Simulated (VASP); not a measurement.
# HfZr3Te8 (P-3m1) in VASP: single point with PBE

Aim: the single point of HfZr3Te8 with PBE.

Everything below comes from runs of VASP 6.6.1. Logs are shortened: lines on timing, memory, paths and dates and some standing lists are left out, and cuts for length are marked.

### 1 The cell of the first run

It takes space group P-3m1 (No. 164, trigonal). Conventional cell: a = 3.972 Å, b = 3.972 Å, c = 28.346 Å, α = 90.00°, β = 90.00°, γ = 120.00°. Within 3.8 Å of Zr (site symmetry 3m) lie 6 Te at 2.92 Å. Within 3.8 Å of Zr (site symmetry -3m) lie 6 Te at 2.92 Å. Within 3.8 Å of Hf (site symmetry -3m) lie 6 Te at 2.90 Å. Te (site symmetry 3m) has 3 Zr at 2.92 Å within 3.8 Å. Te (site symmetry 3m) has 3 Zr at 2.92 Å within 3.8 Å. Within 3.8 Å of Te (site symmetry 3m) lie 3 Zr at 2.92 Å. Within 3.8 Å of Te (site symmetry 3m) lie 3 Hf at 2.90 Å.

### 2 Single point, PBE

Input file INCAR:

```
PREC = Accurate ; ENCUT = 500
EDIFF = 1E-6 ; ISMEAR = 0
SIGMA = 0.1 ; LREAL = F
LASPH = T ; NELM = 120
ALGO = Normal ; ISIF = 2
LWAVE = F ; LCHARG = F
GGA = PE ; NBANDS = 59
GGA_COMPAT = F
```

Input file KPOINTS:

```
Automatic mesh
0
Gamma
  12 12 2
```

Input file POSCAR:

```
HfZr3Te8
1.0
    3.9717153607      0.0000000000      0.0000000000
   -1.9858576804      3.4396063990      0.0000000000
    0.0000000000      0.0000000000     28.3462834511
Zr Hf Te
3 1 8
Direct
    0.0000000000      0.0000000000      0.7512668961
    0.0000000000      0.0000000000      0.0000000000
    0.0000000000      0.0000000000      0.2487331039
    0.0000000000      0.0000000000      0.5000000000
    0.3333333333      0.6666666667      0.8148031017
    0.3333333333      0.6666666667      0.0635594184
    0.3333333333      0.6666666667      0.3123326491
    0.3333333333      0.6666666667      0.5625945005
    0.6666666667      0.3333333333      0.9364405816
    0.6666666667      0.3333333333      0.1851968983
    0.6666666667      0.3333333333      0.4374054995
    0.6666666667      0.3333333333      0.6876673509
```

Potentials or basis: VASP PAW PBE potentials, release 64 (Zr_sv, Hf_pv, Te).

On the command line:

```sh
cat potpaw_PBE.64/Zr_sv/POTCAR potpaw_PBE.64/Hf_pv/POTCAR potpaw_PBE.64/Te/POTCAR > POTCAR
mpirun -np 1 vasp_std > vasp.out
```

OUTCAR:

```text
PREC = Accurate
   ENCUT = 500
   EDIFF = 1E-6
   ISMEAR = 0
   LREAL = F
   LASPH = T
   NELM = 120
   ISIF = 2
   GGA = PE

 ion  position               nearest neighbor table
   1  0.000  0.000  0.751-   5 2.92   5 2.92   5 2.92  12 2.92  12 2.92  12 2.92
   2  0.000  0.000  0.000-   6 2.92   9 2.92   9 2.92   6 2.92   9 2.92   6 2.92
   3  0.000  0.000  0.249-  10 2.92  10 2.92  10 2.92   7 2.92   7 2.92   7 2.92
   4  0.000  0.000  0.500-   8 2.90  11 2.90  11 2.90   8 2.90  11 2.90   8 2.90
   5  0.333  0.667  0.815-   1 2.92   1 2.92   1 2.92
   6  0.333  0.667  0.064-   2 2.92   2 2.92   2 2.92
   7  0.333  0.667  0.312-   3 2.92   3 2.92   3 2.92
   8  0.333  0.667  0.563-   4 2.90   4 2.90   4 2.90
   9  0.667  0.333  0.936-   2 2.92   2 2.92   2 2.92
  10  0.667  0.333  0.185-   3 2.92   3 2.92   3 2.92
  11  0.667  0.333  0.437-   4 2.90   4 2.90   4 2.90
  12  0.667  0.333  0.688-   1 2.92   1 2.92   1 2.92

  LATTYP: Found a hexagonal cell.
 ALAT       =     3.9717153607
 C/A-ratio  =     7.1370379991

  Lattice vectors:

 A1 = (   3.9717153607,   0.0000000000,   0.0000000000)
 A2 = (  -1.9858576804,   3.4396063990,   0.0000000000)
 A3 = (   0.0000000000,   0.0000000000,  28.3462834511)

Analysis of symmetry for initial positions (statically):
=====================================================================
 Subroutine PRICEL returns:
 Original cell was already a primitive cell.

 Routine SETGRP: Setting up the symmetry group for a
 hexagonal supercell.

 Subroutine GETGRP returns: Found 12 space group operations
 (whereof 12 operations were pure point group operations)
 out of a pool of 24 trial point group operations.

The static configuration has the point symmetry D_3d.

Analysis of symmetry for dynamics (positions and initial velocities):
=====================================================================
 Subroutine PRICEL returns:
 Original cell was already a primitive cell.

 Routine SETGRP: Setting up the symmetry group for a
 hexagonal supercell.

 Subroutine GETGRP returns: Found 12 space group operations
 (whereof 12 operations were pure point group operations)
 out of a pool of 24 trial point group operations.

The dynamic configuration has the point symmetry D_3d.

 Subroutine INISYM returns: Found 12 space group operations
 (whereof 12 operations are pure point group operations),
 and found     1 'primitive' translations

----------------------------------------------------------------------------------------

                                     Primitive cell
[... 126 lines left out ...]
   ISMEAR =     0;   SIGMA  =   0.10  broadening in eV -4-tet -1-fermi 0-gaus
   EFERMI_NEDOS =   21; number of points for ismear=-14 and -15
   IALGO  =     38    algorithm
   IMIX   =      4    mixing-type and parameters
     AMIX     =   0.40;   BMIX     =  1.00
     AMIX_MAG =   1.60;   BMIX_MAG =  1.00
  volume/ion in A,a.u.               =      32.27       217.77
  Fermi-wavevector in a.u.,A,eV,Ry     =   1.021229  1.929843 14.189633  1.042909
  Thomas-Fermi vector in A             =   2.154842
   LORBIT       =      0    0 simple, 1 ext, 2 COOP (PROOUT), +10 PAW based schemes
   GGA     = PE    functional components
   LHFCALC =     F    Hartree Fock is set to
   AEXX    =    0.0000 exact exchange contribution
   IVDW    =     0    specifies the selected vdW correction
   LEPSILON=     F    determine dielectric tensor
   LRPA    =     F    only Hartree local field effects (RPA)
 non-spin polarized calculation
 Gauss-broadening in eV      SIGMA  =   0.10
  energy-cutoff  :      500.00
  volume of cell :      387.24
 maximum number of plane-waves:      9884
 NGX is ok and might be reduce to    30
   NGX = 15   NGY = 15   NGZ =103

 number of electron      94.0000007 magnetization

 Free energy of the ion-electron system (eV)
  ---------------------------------------------------
  ext. energy  EPLUGINS =         0.00000000
  ---------------------------------------------------
  free energy    TOTEN  =       -71.14121235 eV

  energy without entropy =      -71.12317180  energy(sigma->0) =      -71.13219208

 E-fermi :   5.5002     XC(G=0):  -9.1984

 val. band max:        5.4826001370   @ k =   0.0833  -0.0000   0.5000
 cond. band min:       5.5078178766   @ k =   0.0833  -0.0000   0.5000
 fundamental gap:      0.0252177396
 Fermi energy:         5.5002158985

 k-point     1 :       0.0000    0.0000    0.0000
  band No.  band energies     occupation
      1     -44.1332      2.00000
      2     -44.1331      2.00000
      3     -44.1286      2.00000
      4     -26.1153      2.00000
      5     -26.1153      2.00000
      6     -26.1072      2.00000
[... 1477 lines left out ...]
     58       7.7498      0.00000
     59       7.9746      0.00000

 [... further k-points ...]

------------------------ aborting loop because EDIFF is reached ----------------------------------------

  FORCE on cell =-STRESS in cart. coord.  units (eV):
  Direction    XX          YY          ZZ          XY          YZ          ZX
  --------------------------------------------------------------------------------------
  -------------------------------------------------------------------------------------
  Total       -0.0852097     -0.0852097      0.0203395      0.0000000     -0.0000000      0.0000000
  in kB       -0.3525467     -0.3525467      0.0841526      0.0000000     -0.0000000      0.0000000
  external PRESSURE =      -0.2069802 kB  Pullay stress =       0.0000000 kB

 VOLUME and BASIS-vectors are now :
 -----------------------------------------------------------------------------
  energy-cutoff  :      500.00
  volume of cell :      387.24
      direct lattice vectors                 reciprocal lattice vectors
     3.971715361  0.000000000  0.000000000     0.251780379  0.145365470  0.000000000
    -1.985857680  3.439606399  0.000000000     0.000000000  0.290730940  0.000000000
     0.000000000  0.000000000 28.346283451     0.000000000  0.000000000  0.035277993

 POSITION                                       TOTAL-FORCE (eV/Angst)
 -----------------------------------------------------------------------------------
      0.00000      0.00000     21.29562         0.000000      0.000000      0.000299
      0.00000      0.00000      0.00000        -0.000000      0.000000     -0.000000
      0.00000      0.00000      7.05066        -0.000000      0.000000     -0.000299
      0.00000      0.00000     14.17314        -0.000000      0.000000     -0.000000
     -0.00000      2.29307     23.09664         0.000000      0.000000      0.012941
     -0.00000      2.29307      1.80167        -0.000000      0.000000      0.013826
     -0.00000      2.29307      8.85347         0.000000      0.000000      0.012519
     -0.00000      2.29307     15.94746         0.000000     -0.000000     -0.023007
      1.98586      1.14654     26.54461         0.000000     -0.000000     -0.013826
      1.98586      1.14654      5.24964         0.000000     -0.000000     -0.012941
      1.98586      1.14654     12.39882        -0.000000      0.000000      0.023007
      1.98586      1.14654     19.49281        -0.000000     -0.000000     -0.012519
 -----------------------------------------------------------------------------------
    total drift:                                0.000000      0.000000      0.000000

  FREE ENERGIE OF THE ION-ELECTRON SYSTEM (eV)
  ---------------------------------------------------
  free  energy   TOTEN  =       -71.1412123528 eV

  energy  without entropy=      -71.1231718002  energy(sigma->0) =      -71.13219208
```

OSZICAR:

```text
N       E                     dE             d eps       ncg     rms          rms(c)
DAV:   1     0.684525917173E+03    0.68453E+03   -0.40369E+04  4716   0.134E+03
DAV:   2    -0.127207874792E+02   -0.69725E+03   -0.67718E+03  5501   0.316E+02
DAV:   3    -0.705210689534E+02   -0.57800E+02   -0.56729E+02  6080   0.766E+01
[... 16 lines left out ...]
DAV:  20    -0.711412142257E+02    0.46241E-04   -0.15867E-04  6134   0.372E-02    0.172E-01
DAV:  21    -0.711412120629E+02    0.21628E-05   -0.48037E-05  4987   0.181E-02    0.799E-02
DAV:  22    -0.711412140976E+02   -0.20348E-05   -0.59873E-06  4941   0.719E-03    0.737E-02
DAV:  23    -0.711412121881E+02    0.19095E-05   -0.71600E-06  4755   0.721E-03    0.241E-02
DAV:  24    -0.711412123528E+02   -0.16472E-06   -0.11859E-06  2637   0.376E-03
   1 F= -.71141212E+02 E0= -.71132192E+02  d E =-.180406E-01
```

stdout:

```text
POSCAR found type information on POSCAR ZrHfTe
 POSCAR found :  3 types and      12 ions
 scaLAPACK will be used
 LDA part: xc-table for (Slater+PW92), standard interpolation
 POSCAR, INCAR and KPOINTS ok, starting setup
 FFT: planning ... GRIDC
 FFT: planning ... GRID_SOFT
 FFT: planning ... GRID
 WAVECAR not read
 entering main loop
```

Run time: 62 min. Hardware: 1 thread of Intel Xeon 8259CL, shared host; peak memory 0.91 GiB.

What came out:

* Free energy: -71.1412 eV
* Pressure: 0.0 GPa
* Largest force: 0.023 eV/Å
* Band gap on the k mesh: zero (bands 47 and 48 overlap by 0.66 eV)

Forces on the atoms (eV/Å):
```
Zr   0.000  0.000  0.000
Zr   0.000  0.000  0.000
Zr   0.000  0.000  0.000
Hf   0.000  0.000  0.000
Te   0.000  0.000  0.013
Te   0.000  0.000  0.014
Te   0.000  0.000  0.013
Te   0.000  0.000 -0.023
Te   0.000  0.000 -0.014
Te   0.000  0.000 -0.013
Te   0.000  0.000  0.023
Te   0.000  0.000 -0.013
```

Caveat: spin-orbit coupling is left out, which moves the levels of the heavy elements; this functional lacks dispersion, which binds the layers, so the pressure and a relaxed spacing across them are unreliable.
